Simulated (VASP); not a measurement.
# Be (P6_3/mmc) in VASP: notebook, part 2 of 2

VASP 6.6.1. The steps go on from the part before.

## (5) Single point, PBEsol

This run uses another cell than the first one, of 6.84 Å³/atom.

The input, INCAR:

```
SYSTEM = Be
PREC = Accurate
ENCUT = 520
EDIFF = 1E-7
ISMEAR = -1
SIGMA = 0.1
LREAL = .False.
LASPH = .True.
NELM = 80
ALGO = Normal
ISIF = 2
LWAVE = .False.
LCHARG = .False.
GGA = PS
NBANDS = 9
```

The input, KPOINTS:

```
Automatic mesh
0
Gamma
  24 24 12
  0 0 0
```

The input, POSCAR:

```
Be
1.0
    2.1520676201      0.0000000000      0.0000000000
   -1.0760338101      1.8637452296      0.0000000000
    0.0000000000      0.0000000000      3.4091684359
Be
2
Direct
    0.3333333333      0.6666666667      0.2500000000
    0.6666666667      0.3333333333      0.7500000000
```

Potentials or basis: VASP PAW PBE potentials, release 64 (Be).

Launch:

```console
> cat potpaw_PBE.64/Be/POTCAR > POTCAR
> mpirun -np 1 vasp_std > vasp.out
```

OUTCAR:

```text
SYSTEM = Be
   PREC = Accurate
   ENCUT = 520
   EDIFF = 1E-7
   ISMEAR = -1
   LREAL = .False.
   LASPH = .True.
   NELM = 80
   ISIF = 2
   GGA = PS

 ion  position               nearest neighbor table
   1  0.333  0.667  0.250-   2 2.11   2 2.11   2 2.11   2 2.11   2 2.11   2 2.11
   2  0.667  0.333  0.750-   1 2.11   1 2.11   1 2.11   1 2.11   1 2.11   1 2.11

  LATTYP: Found a hexagonal cell.
 ALAT       =     2.1520676201
 C/A-ratio  =     1.5841362995

  Lattice vectors:

 A1 = (   2.1520676201,   0.0000000000,   0.0000000000)
 A2 = (  -1.0760338101,   1.8637452296,   0.0000000000)
 A3 = (   0.0000000000,   0.0000000000,   3.4091684359)

Analysis of symmetry for initial positions (statically):
=====================================================================
 Subroutine PRICEL returns:
 Original cell was already a primitive cell.

 Routine SETGRP: Setting up the symmetry group for a
 hexagonal supercell.

 Subroutine GETGRP returns: Found 24 space group operations
 (whereof 12 operations were pure point group operations)
 out of a pool of 24 trial point group operations.

The static configuration has the point symmetry D_3d.
 The point group associated with its full space group is D_6h.

Analysis of symmetry for dynamics (positions and initial velocities):
=====================================================================
 Subroutine PRICEL returns:
 Original cell was already a primitive cell.

 Routine SETGRP: Setting up the symmetry group for a
 hexagonal supercell.

 Subroutine GETGRP returns: Found 24 space group operations
 (whereof 12 operations were pure point group operations)
 out of a pool of 24 trial point group operations.

The dynamic configuration has the point symmetry D_3d.
 The point group associated with its full space group is D_6h.

 Subroutine INISYM returns: Found 24 space group operations
 (whereof 12 operations are pure point group operations),
 and found     1 'primitive' translations

[... 116 lines left out ...]
  Fermi-wavevector in a.u.,A,eV,Ry     =   1.086754  2.053667 16.068942  1.181034
  Thomas-Fermi vector in A             =   2.222898
   LORBIT       =      0    0 simple, 1 ext, 2 COOP (PROOUT), +10 PAW based schemes
   GGA     = PS    functional components
   LHFCALC =     F    Hartree Fock is set to
   AEXX    =    0.0000 exact exchange contribution
   IVDW    =     0    specifies the selected vdW correction
   LEPSILON=     F    determine dielectric tensor
   LRPA    =     F    only Hartree local field effects (RPA)
 non-spin polarized calculation
  energy-cutoff  :      520.00
  volume of cell :       13.67
 maximum number of plane-waves:       379
   NGX =  9   NGY =  9   NGZ = 13

 number of electron       4.0000000 magnetization

 Free energy of the ion-electron system (eV)
  ---------------------------------------------------
  ext. energy  EPLUGINS =         0.00000000
  ---------------------------------------------------
  free energy    TOTEN  =        -7.87172924 eV

  energy without entropy =       -7.86635733  energy(sigma->0) =       -7.86904328

 E-fermi :   8.2475     XC(G=0): -11.0952

 val. band max:        8.2280122632   @ k =   0.2917   0.2917   0.0000
 cond. band min:       8.2604514917   @ k =   0.2917   0.2917   0.0000
 fundamental gap:      0.0324392285
 Fermi energy:         8.2475077978

 k-point     1 :       0.0000    0.0000    0.0000
  band No.  band energies     occupation
      1      -3.8821      2.00000
      2       3.1900      2.00000
      3       9.8211      0.00000
      4      26.3064      0.00000
      5      26.3064      0.00000
      6      29.4200      0.00000
      7      29.4200      0.00000
      8      31.6260      0.00000
      9      37.9863      0.00000
[... 265 lines left out ...]
 k-point    24 :       0.4583    0.0417    0.0000
  band No.  band energies     occupation
      1       2.5975      2.00000
      2       5.2194      2.00000
      3      12.0800      0.00000
      4      15.5490      0.00000
      5      15.9123      0.00000
      6      17.6319      0.00000
      7      20.7769      0.00000
      8      27.1804      0.00000
      9      31.1162      0.00000

 [... further k-points ...]

------------------------ aborting loop because EDIFF is reached ----------------------------------------

  FORCE on cell =-STRESS in cart. coord.  units (eV):
  Direction    XX          YY          ZZ          XY          YZ          ZX
  --------------------------------------------------------------------------------------
  -------------------------------------------------------------------------------------
  Total        1.8531291      1.8531291      1.8595778     -0.0000000      0.0000000      0.0000000
  in kB      217.1327505    217.1327505    217.8883545     -0.0000000      0.0000000      0.0000000
  external PRESSURE =     217.3846185 kB  Pullay stress =       0.0000000 kB

 VOLUME and BASIS-vectors are now :
 -----------------------------------------------------------------------------
  energy-cutoff  :      520.00
  volume of cell :       13.67
      direct lattice vectors                 reciprocal lattice vectors
     2.152067620  0.000000000  0.000000000     0.464669414  0.268277011  0.000000000
    -1.076033810  1.863745230  0.000000000     0.000000000  0.536554023  0.000000000
     0.000000000  0.000000000  3.409168436     0.000000000  0.000000000  0.293326663

 POSITION                                       TOTAL-FORCE (eV/Angst)
 -----------------------------------------------------------------------------------
     -0.00000      1.24250      0.85229        -0.000000      0.000000      0.000000
      1.07603      0.62125      2.55688         0.000000     -0.000000      0.000000
 -----------------------------------------------------------------------------------
    total drift:                                0.000000     -0.000000      0.000000

  FREE ENERGIE OF THE ION-ELECTRON SYSTEM (eV)
  ---------------------------------------------------
  free  energy   TOTEN  =        -7.8717292370 eV

  energy  without entropy=       -7.8663573261  energy(sigma->0) =       -7.86904328
```

OSZICAR:

```text
N       E                     dE             d eps       ncg     rms          rms(c)
DAV:   1    -0.263165084891E+01   -0.26317E+01   -0.18624E+03  7774   0.373E+02
DAV:   2    -0.785670640144E+01   -0.52251E+01   -0.50874E+01 11385   0.583E+01
DAV:   3    -0.791628914505E+01   -0.59583E-01   -0.58509E-01  8818   0.405E+00
DAV:   4    -0.791639195850E+01   -0.10281E-03   -0.10281E-03  9359   0.155E-01
DAV:   5    -0.791639200137E+01   -0.42870E-07   -0.43648E-07  8646   0.356E-03    0.144E+00
DAV:   6    -0.788413488539E+01    0.32257E-01   -0.47114E-03  8161   0.761E-01    0.879E-01
DAV:   7    -0.787173584405E+01    0.12399E-01   -0.55094E-03  7998   0.743E-01    0.227E-02
DAV:   8    -0.787172833162E+01    0.75124E-05   -0.16276E-05  8486   0.299E-02    0.103E-02
DAV:   9    -0.787172915497E+01   -0.82335E-06   -0.60052E-07  8792   0.468E-03    0.571E-04
DAV:  10    -0.787172923695E+01   -0.81983E-07   -0.17182E-09  6583   0.298E-04
   1 F= -.78717292E+01 E0= -.78690433E+01  d E =-.537191E-02
```

stdout:

```text
POSCAR found type information on POSCAR Be
 POSCAR found :  1 types and       2 ions
 scaLAPACK will be used
 -----------------------------------------------------------------------------
|                                                                             |
|                                                                             |
|     You enforced a specific xc type in the INCAR file but a different       |
|     I HOPE YOU KNOW WHAT YOU ARE DOING!                                     |
|                                                                             |
 -----------------------------------------------------------------------------

 LDA part: xc-table for (Slater+PW92), standard interpolation
 POSCAR, INCAR and KPOINTS ok, starting setup
 FFT: planning ... GRIDC
 FFT: planning ... GRID_SOFT
 FFT: planning ... GRID
 WAVECAR not read
 entering main loop
```

It took 15 s on 1 thread of Intel Xeon 8481C, shared host; peak memory 0.15 GiB.

What came out:

```
Free energy            : -7.8717 eV
Pressure               : 21.7 GPa
Band gap on the k mesh : zero (bands 2 and 3 overlap by 2.23 eV)
```

Stress tensor (GPa, compression positive):
```
21.71  0.00  0.00
 0.00 21.71  0.00
 0.00  0.00 21.79
```

Caveat: the cell stands under pressure; the PAW data sets were made with another functional, which shifts forces and pressure a little.

## (6) Overview

```tsv
task	cell	k mesh	cutoff (eV)	smearing	gap on the mesh (eV)	pressure (GPa)
single point	a = 2.255, b = 2.255, c = 3.558 Å, angles 90.0, 90.0, 120.0°, 2 atoms	21 × 21 × 12	520	gaussian 0.1 eV	none	0.4
single point	a = 2.257, b = 2.257, c = 3.554 Å, angles 90.0, 90.0, 120.0°, 2 atoms	24 × 24 × 12	520	fermi-dirac 0.15 eV	none	0.4
relaxation of cell and atoms	relaxed from a = 2.255, b = 2.255, c = 3.558 Å, angles 90.0, 90.0, 120.0°, 2 atoms	24 × 24 × 12	600	fermi-dirac 0.15 eV	none	0.0
single point	a = 2.152, b = 2.152, c = 3.409 Å, angles 90.0, 90.0, 120.0°, 2 atoms	24 × 24 × 12	520	fermi-dirac 0.1 eV	none	21.7
```

Alike in all rows: level PBEsol; potentials or basis VASP PAW PBE potentials, release 64 (Be); no spin polarisation.

Caveats: the PAW data sets were made with another functional, which shifts forces and pressure a little; the cell stands under pressure (at least some runs).

Absolute energies hang on the potentials; compare differences alone.

The gap in the log of VASP goes by the Fermi energy; the results here count the filled bands.